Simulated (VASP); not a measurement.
# CaO (Fm-3m) in VASP: elastic constants with PBE

Aim: the elastic constants of CaO with PBE.

Everything below comes from runs of VASP 6.6.1. Logs are shortened: lines on timing, memory, paths and dates and some standing lists are left out, and cuts for length are marked.

## 1. The cell of the first run

The structure is cubic, space group Fm-3m (No. 225). The conventional cell has a = 4.828 Å, b = 4.828 Å, c = 4.828 Å, α = 90.00°, β = 90.00°, γ = 90.00°. Within 3.2 Å of Ca (site symmetry m-3m) lie 6 O at 2.41 Å. Within 3.2 Å of O (site symmetry m-3m) lie 6 Ca at 2.41 Å.

## 2. Elastic constants, PBE

Input file INCAR:

```
ALGO     = Normal         # electronic algorithm
EDIFF    = 1E-8           # SCF threshold, eV
ENCUT    = 600            # plane-wave cutoff, eV
GGA      = PE             # functional
IBRION   = 6              # ionic algorithm
ISIF     = 3              # what is computed and relaxed
ISMEAR   = 0              # smearing method
LASPH    = T              # aspherical terms in the spheres
LCHARG   = T              # write CHGCAR
LREAL    = F              # projectors in reciprocal space
LWAVE    = F              # write WAVECAR
NELM     = 60             # most SCF steps
NFREE    = 2            
NSW      = 1              # ionic steps
POTIM    = 0.015          # step
PREC     = Accurate       # precision mode
SIGMA    = 0.01           # smearing width, eV
```

Input file KPOINTS:

```
k-points
0
Gamma
  8 8 8
```

Input file POSCAR:

```
CaO
1.0
    0.0000000000      2.4140000000      2.4140000000
    2.4140000000      0.0000000000      2.4140000000
    2.4140000000      2.4140000000      0.0000000000
Ca O
1 1
Direct
    0.0000000000      0.0000000000      0.0000000000
    0.5000000000      0.5000000000      0.5000000000
```

Potentials or basis: VASP PAW PBE potentials, release 64 (Ca_sv, O).

Started as:

```console
> cat potpaw_PBE.64/Ca_sv/POTCAR potpaw_PBE.64/O/POTCAR > POTCAR
> mpirun -np 1 vasp_std > vasp.out
```

OUTCAR:

```text
EDIFF = 1E-8
   ENCUT = 600
   GGA = PE
   IBRION = 6
   ISIF = 3
   ISMEAR = 0
   LASPH = T
   LREAL = F
   NELM = 60
   NFREE = 2
   NSW = 1
   POTIM = 0.015
   PREC = Accurate

 ion  position               nearest neighbor table
   1  0.000  0.000  0.000-   2 2.41   2 2.41   2 2.41   2 2.41   2 2.41   2 2.41
   2  0.500  0.500  0.500-   1 2.41   1 2.41   1 2.41   1 2.41   1 2.41   1 2.41

  LATTYP: Found a face centered cubic cell.
 ALAT       =     4.8280000000

  Lattice vectors:

 A1 = (   0.0000000000,   2.4140000000,   2.4140000000)
 A2 = (   2.4140000000,   0.0000000000,   2.4140000000)
 A3 = (   2.4140000000,   2.4140000000,   0.0000000000)

Analysis of symmetry for initial positions (statically):
=====================================================================
 Subroutine PRICEL returns:
 Original cell was already a primitive cell.

 Routine SETGRP: Setting up the symmetry group for a
 face centered cubic supercell.

 Subroutine GETGRP returns: Found 48 space group operations
 (whereof 48 operations were pure point group operations)
 out of a pool of 48 trial point group operations.

The static configuration has the point symmetry O_h .

Analysis of symmetry for dynamics (positions and initial velocities):
=====================================================================
 Subroutine PRICEL returns:
 Original cell was already a primitive cell.

 Routine SETGRP: Setting up the symmetry group for a
 face centered cubic supercell.

 Subroutine GETGRP returns: Found 48 space group operations
 (whereof 48 operations were pure point group operations)
 out of a pool of 48 trial point group operations.

The dynamic configuration has the point symmetry O_h .

 Subroutine INISYM returns: Found 48 space group operations
 (whereof 48 operations are pure point group operations),
 and found     1 'primitive' translations

----------------------------------------------------------------------------------------

                                     Primitive cell

  volume of cell :      28.1347

  direct lattice vectors                    reciprocal lattice vectors
     0.000000000  2.414000000  2.414000000    -0.207125104  0.207125104  0.207125104
     2.414000000  0.000000000  2.414000000     0.207125104 -0.207125104  0.207125104
     2.414000000  2.414000000  0.000000000     0.207125104  0.207125104 -0.207125104

  length of vectors
     3.413911540  3.413911540  3.413911540     0.358751203  0.358751203  0.358751203

  position of ions in fractional coordinates (direct lattice)
     0.000000000  0.000000000  0.000000000
     0.500000000  0.500000000  0.500000000

  ion indices of the primitive-cell ions
   primitive index   ion index
                 1           1
                 2           2

----------------------------------------------------------------------------------------

 KPOINTS: k-points

Automatic generation of k-mesh.
 Grid dimensions read from file:
 generate k-points for:    8    8    8

 Generating k-lattice:

  Cartesian coordinates                     Fractional coordinates (reciprocal lattice)
    -0.025890638  0.025890638  0.025890638     0.125000000  0.000000000  0.000000000
     0.025890638 -0.025890638  0.025890638     0.000000000  0.125000000  0.000000000
     0.025890638  0.025890638 -0.025890638     0.000000000  0.000000000  0.125000000

  Length of vectors
     0.044843900  0.044843900  0.044843900

  Shift w.r.t. Gamma in fractional coordinates (k-lattice)
     0.000000000  0.000000000  0.000000000

 Subroutine IBZKPT returns following result:
 ===========================================

 Found     29 irreducible k-points:

 Following reciprocal coordinates:
            Coordinates               Weight
  0.000000  0.000000  0.000000      1.000000
  0.125000  0.000000  0.000000      8.000000
[... 62 lines left out ...]
  volume/ion in A,a.u.               =      14.07        94.93
  Fermi-wavevector in a.u.,A,eV,Ry     =   1.356337  2.563105 25.029953  1.839650
  Thomas-Fermi vector in A             =   2.483349
   LORBIT       =      0    0 simple, 1 ext, 2 COOP (PROOUT), +10 PAW based schemes
   GGA     = PE    functional components
   LHFCALC =     F    Hartree Fock is set to
   AEXX    =    0.0000 exact exchange contribution
   IVDW    =     0    specifies the selected vdW correction
   LEPSILON=     F    determine dielectric tensor
   LRPA    =     F    only Hartree local field effects (RPA)
 finite differences with symmetry
 non-spin polarized calculation
 Gauss-broadening in eV      SIGMA  =   0.01
  energy-cutoff  :      600.00
  volume of cell :       28.13
 maximum number of plane-waves:       960
   NGX = 13   NGY = 13   NGZ = 13

--------------------------------------- Ionic step        1  -------------------------------------------

 number of electron      15.9999999 magnetization

 Free energy of the ion-electron system (eV)
  ---------------------------------------------------
  ext. energy  EPLUGINS =         0.00000000
  ---------------------------------------------------
  free energy    TOTEN  =       -12.80734713 eV

  energy without entropy =      -12.80734713  energy(sigma->0) =      -12.80734713

------------------------ aborting loop because EDIFF is reached ----------------------------------------

  FORCE on cell =-STRESS in cart. coord.  units (eV):
  Direction    XX          YY          ZZ          XY          YZ          ZX
  --------------------------------------------------------------------------------------
  -------------------------------------------------------------------------------------
  Total        0.1129432      0.1129432      0.1129432     -0.0000000     -0.0000000      0.0000000
  in kB        6.4317483      6.4317483      6.4317483     -0.0000000     -0.0000000      0.0000000
  external PRESSURE =       6.4317483 kB  Pullay stress =       0.0000000 kB
[... 89 lines left out ...]
  FREE ENERGIE OF THE ION-ELECTRON SYSTEM (eV)
  ---------------------------------------------------
  free  energy   TOTEN  =       -12.8012551640 eV

  energy  without entropy=      -12.8012551640  energy(sigma->0) =      -12.80125516

[... ionic steps 4 to 14 ...]

--------------------------------------- Ionic step       15  -------------------------------------------

 number of electron      15.9999999 magnetization

------------------------ aborting loop because EDIFF is reached ----------------------------------------
[... 67 lines left out ...]
--------------------------------------- Ionic step       17  -------------------------------------------

 number of electron      16.0000000 magnetization

 Free energy of the ion-electron system (eV)
  ---------------------------------------------------
  ext. energy  EPLUGINS =         0.00000000
  ---------------------------------------------------
  free energy    TOTEN  =       -12.80702071 eV

  energy without entropy =      -12.80702071  energy(sigma->0) =      -12.80702071

 E-fermi :   2.3687     XC(G=0): -10.4100

 val. band max:        2.2716297734   @ k =   0.0000   0.0000   0.0000
 cond. band min:       5.9128273393   @ k =   0.0000   0.5000   0.5000
 fundamental gap:      3.6411975659
 Fermi energy:         2.3687473919

 k-point     1 :       0.0000    0.0000    0.0000
  band No.  band energies     occupation
      1     -35.4182      2.00000
      2     -16.1921      2.00000
      3     -16.1919      2.00000
      4     -16.1919      2.00000
      5     -13.2342      2.00000
      6       2.2716      2.00000
      7       2.2716      2.00000
      8       2.2716      2.00000
      9       6.8780      0.00000
     10       8.4659      0.00000
     11       8.4668      0.00000
     12       8.4668      0.00000
[... 331 lines left out ...]
 k-point    24 :      -0.3750    0.2500    0.1250
  band No.  band energies     occupation
      1     -35.3064      2.00000
      2     -17.0322      2.00000
      3     -16.4202      2.00000
      4     -16.3119      2.00000
      5     -12.3572      2.00000
      6       0.2428      2.00000
      7       1.1573      2.00000
      8       1.2355      2.00000
      9       8.9670      0.00000
     10       9.0490      0.00000
     11      10.9505      0.00000
     12      11.1104      0.00000

 [... further k-points ...]
[... 5 lines left out ...]
  --------------------------------------------------------------------------------------
  -------------------------------------------------------------------------------------
  Total        0.1183507      0.1125516      0.1125516     -0.0000000      0.0000000      0.0000000
  in kB        6.7396834      6.4094458      6.4094458     -0.0000000      0.0000000      0.0000000
  external PRESSURE =       6.5195250 kB  Pullay stress =       0.0000000 kB
[... 17 lines left out ...]
  FREE ENERGIE OF THE ION-ELECTRON SYSTEM (eV)
  ---------------------------------------------------
  free  energy   TOTEN  =       -12.8070207117 eV

  energy  without entropy=      -12.8070207117  energy(sigma->0) =      -12.80702071

 INTERNAL STRAIN TENSORS FROM STRAINED CELLS
 ============================================

 INTERNAL STRAIN TENSOR FOR ION    1 for displacements in x,y,z  (eV/Angst):
          X           Y           Z          XY          YZ          ZX
  --------------------------------------------------------------------------------
  x     0.00000    -0.00000    -0.00000     0.00000    -0.00000    -0.00000
  y     0.00000     0.00000     0.00000     0.00000    -0.00000    -0.00000
  z    -0.00000     0.00000     0.00000     0.00000    -0.00000     0.00000

 INTERNAL STRAIN TENSORS FROM DISPLACED ATOMS
 ============================================

 INTERNAL STRAIN TENSOR FOR ION    1 for displacements in x,y,z  (eV/Angst):
          X           Y           Z          XY          YZ          ZX
  --------------------------------------------------------------------------------
  x     0.00000     0.00000     0.00000     0.00000     0.00000     0.00000
  y     0.00000     0.00000     0.00000     0.00000     0.00000     0.00000
  z     0.00000     0.00000     0.00000     0.00000     0.00000     0.00000

 INTERNAL STRAIN TENSOR FOR ION    2 for displacements in x,y,z  (eV/Angst):
          X           Y           Z          XY          YZ          ZX
  --------------------------------------------------------------------------------
  x     0.00000     0.00000     0.00000     0.00000     0.00000     0.00000
  y     0.00000     0.00000     0.00000     0.00000     0.00000     0.00000
  z     0.00000     0.00000     0.00000     0.00000     0.00000     0.00000

 Eigenvectors and eigenvalues of the dynamical matrix
 ----------------------------------------------------

   1 f  =    7.889963 THz    49.574098 2PiTHz  263.180827 cm-1    32.630249 meV
             X         Y         Z           dx          dy          dz
      0.000000  0.000000  0.000000     0.000000    0.534205    0.000000
      2.414000  2.414000  2.414000     0.000000   -0.845355    0.000000
[... 21 lines left out ...]
   6 f/i=    0.000510 THz     0.003203 2PiTHz    0.017007 cm-1     0.002109 meV
             X         Y         Z           dx          dy          dz
      0.000000  0.000000  0.000000     0.000000    0.000000    0.845355
      2.414000  2.414000  2.414000     0.000000    0.000000    0.534205

--------------------------------------------------------------------------------------------------------

 ELASTIC MODULI CONTR FROM IONIC RELAXATION (kBar)
 Direction    XX          YY          ZZ          XY          YZ          ZX
 --------------------------------------------------------------------------------
 XX           0.0000      0.0000      0.0000      0.0000      0.0000      0.0000
 YY           0.0000      0.0000      0.0000      0.0000      0.0000      0.0000
 ZZ           0.0000      0.0000      0.0000      0.0000      0.0000      0.0000
 XY           0.0000      0.0000      0.0000      0.0000      0.0000      0.0000
 YZ           0.0000      0.0000      0.0000      0.0000      0.0000      0.0000
 ZX           0.0000      0.0000      0.0000      0.0000      0.0000      0.0000
 --------------------------------------------------------------------------------

 TOTAL ELASTIC MODULI (kBar)
 Direction    XX          YY          ZZ          XY          YZ          ZX
 --------------------------------------------------------------------------------
 XX        2087.8847    569.3780    569.3780      0.0000     -0.0000      0.0000
 YY         569.3780   2087.8847    569.3780      0.0000      0.0000      0.0000
 ZZ         569.3780    569.3780   2087.8847      0.0000      0.0000      0.0000
 XY           0.0000      0.0000      0.0000    751.5524     -0.0000     -0.0000
 YZ          -0.0000      0.0000      0.0000     -0.0000    751.5524     -0.0000
 ZX           0.0000      0.0000      0.0000     -0.0000     -0.0000    751.5524
 --------------------------------------------------------------------------------
```

Wall time 5.6 min (1 thread of Intel Xeon Platinum 8488C (Sapphire Rapids), shared host); peak memory 0.26 GiB.

What came out:

```yaml
Elastic_constants_C11_C12_C44: 209, 58, 75 GPa
Voigt_bulk_modulus: 108 GPa
Highest_phonon_frequency_at_Γ_LO-TO_splitting_left_out: 263 cm⁻¹
```

Phonon frequencies in cm⁻¹ (negative: imaginary):
```csv
q point,frequencies
"(0.000, 0.000, 0.000)",0 0 0 263 263 263
```

Elastic tensor in Voigt notation (GPa, in the Cartesian axes of the cell as first typed):
```
209  58  58   0   0   0
 58 209  58   0   0   0
 58  58 209   0   0   0
  0   0   0  75   0   0
  0   0   0   0  75   0
  0   0   0   0   0  75
```

Clamped-ion elastic tensor (GPa):
```
209  58  58   0   0   0
 58 209  58   0   0   0
 58  58 209   0   0   0
  0   0   0  75   0   0
  0   0   0   0  75   0
  0   0   0   0   0  75
```

On the elastic constants: the cell is under a pressure of 0.64 GPa, the mean of the first three numbers on OUTCAR's first "in kB" line. With IBRION = 6, VASP's tables follow a convention in which the nine constants of the upper-left block (C11, C12, …, C33) lack the cell's pressure, while stability, moduli and sound speeds follow from the slopes of stress against strain, which include it. So 0.64 GPa was added to those nine, and the others, such as C44, are unchanged. The table in the OUTCAR excerpt is as VASP printed it.
